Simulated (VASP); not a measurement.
TiN:

```
CELL_PARAMETERS angstrom
0.00000 2.11900 2.11900
2.11900 0.00000 2.11900
2.11900 2.11900 0.00000
ATOMIC_POSITIONS crystal
Ti 0.00000 0.00000 0.00000
N 0.50000 0.50000 0.50000
```

| Quantity | Value |
| --- | --- |
| Program | VASP 6.6.1 |
| Task | relaxation of cell and atoms |
| Functional | LDA |
| Potentials or basis | VASP PAW LDA potentials, release 64 (Ti_sv, N) |
| Cutoff | 600 eV |
| k mesh | 14 × 14 × 14 |
| Occupations | fermi-dirac, width 0.1 eV |
| Spin | no spin polarisation |

At the start: pressure -12.6 GPa; volume 9.51 Å³/atom.

Q: Where does the relaxation end?

A: Over 4 steps the energy falls by 16.7 meV/atom and the volume is 9.11 Å³/atom (-4.3 %); space group Fm-3m (No. 225, to 0.1 Å) before and after.

Step by step:
| step | energy change (eV) | largest force (eV/Å) | pressure (GPa) | volume (Å³) |
| --- | --- | --- | --- | --- |
| 1 | 0.0000 | 0.0000 | -12.65 | 19.03 |
| 2 | 0.0513 | 0.0000 | 24.38 | 17.03 |
| 3 | -0.0334 | 0.0000 | -0.27 | 18.23 |
| 4 | -0.0334 | 0.0000 | 0.00 | 18.21 |

Final structure:
```yaml
crystal:
  lattice:
    - [0.00000, 2.08827, 2.08827]
    - [2.08827, 0.00000, 2.08827]
    - [2.08827, 2.08827, 0.00000]
  atoms:
    - { symbol: Ti, position: [0.00000, 0.00000, 0.00000] }
    - { symbol: N, position: [0.50000, 0.50000, 0.50000] }
```

Caveat: an odd number of electrons without spin polarisation forces a metal; a magnetic or distorted state may lie lower.

Cost: the LDA cell relaxation behind this (2 atoms in its input) needed 41 s (wall time) on one MPI rank of Intel Xeon 8481C. Launch command: `mpirun -np 1 vasp_std > vasp.out`. The host was shared with other jobs, which can slow a run.
